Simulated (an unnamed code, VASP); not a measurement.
# One calculation of YN, two programs

Contents of INCAR:

```
SYSTEM = YN
ALGO = Normal
EDIFF = 1E-6
ENCUT = 600
GGA = PE
GGA_COMPAT = .FALSE.
ISIF = 2
ISMEAR = -1
LASPH = .TRUE.
LCHARG = .FALSE.
LREAL = .FALSE.
LWAVE = .FALSE.
NBANDS = 15
NELM = 120
PREC = Accurate
SIGMA = 0.05
```

KPOINTS

```
k-points
0
G
  9 9 9
  0 0 0
```

Contents of POSCAR:

```
YN
1.0
    3.2864036403      0.0000000000      0.0000000000
   -1.6431969222      2.8461090720      0.0000000000
    0.0000000000      0.0000000000      2.9904021058
Y N
1 1
Direct
    0.6666700000      0.3333300000      0.0000000000
    0.3333300000      0.6666700000      0.5000000000
```

The input input.yaml:

```yaml
crystal:
  lattice:
    - [3.2864036403, 0.0, 0.0]
    - [-1.6431969222, 2.846109072, 0.0]
    - [0.0, 0.0, 2.9904021058]
  atoms:
    - { symbol: "Y", position: [0.66667, 0.33333, 0.0] }
    - { symbol: "N", position: [0.33333, 0.66667, 0.5] }
hamiltonian:
  xc: pbe
  pseudopotentials: { kind: paw, paw: { folder: soft_1 } }
kpoints:
  mp_grid: { grid: [9, 9, 9] }
scf:
  occupations: { method: fermi_dirac, width: 0.05 }
output:
  forces: true
  stress: true
  eigenvalues: true
  write_density: true
  write_potential: true
  elf: true
  volumetric_format: npy
```

Alike in both runs: task single point; functional PBE; k mesh 9 × 9 × 9; occupations fermi-dirac, width 0.05 eV; no spin polarisation.

|  | VASP | unnamed code |
| --- | --- | --- |
| version | VASP 6.6.1 | unnamed code |
| potentials or method | VASP PAW PBE potentials, release 64 (Y_sv, N) | unnamed-code PAW soft_1 |
| plane-wave cutoff (eV) | 600 | 420 |
| valence electrons in the cell | 16 | 16 |

|  | VASP | unnamed code | unnamed code less VASP |
| --- | --- | --- | --- |
| gap on the k mesh at the Fermi level (eV) | 0.15 | 0.16 | +0.004 |
| least direct gap on the mesh (eV) | 0.15 | 0.16 | +0.004 |
| pressure (GPa) | 9.7 | 9.9 | +0.28 |
| traceless stress, the component that is largest in VASP (GPa) | 1.32 | 1.29 | -0.027 |

With one functional, cell and mesh, what is left measures potentials, basis and numerics.

Noted on the unnamed code's run: odd divisions of the mesh miss points on the zone boundary, where band edges often lie, so the gap on the mesh can be too wide.

Cost of the runs:

|  | VASP | unnamed code |
| --- | --- | --- |
| wall time | not given | 1.7 s |
| run on | 1 core | 1 thread |
| processor | Intel Xeon 8259CL | Intel Xeon at 2.3 GHz |
| launch command | `mpirun -np 1 vasp_std > vasp.out` | `dft run input.yaml --threads 1 --pin off --max-ram 3584MiB --backend cpu --events-out ev --progress --plain --runs-dir out` |

Each time is that of a single run on a shared host, so it is rough. A time includes anything else that the run computed. The unnamed code was a development build.
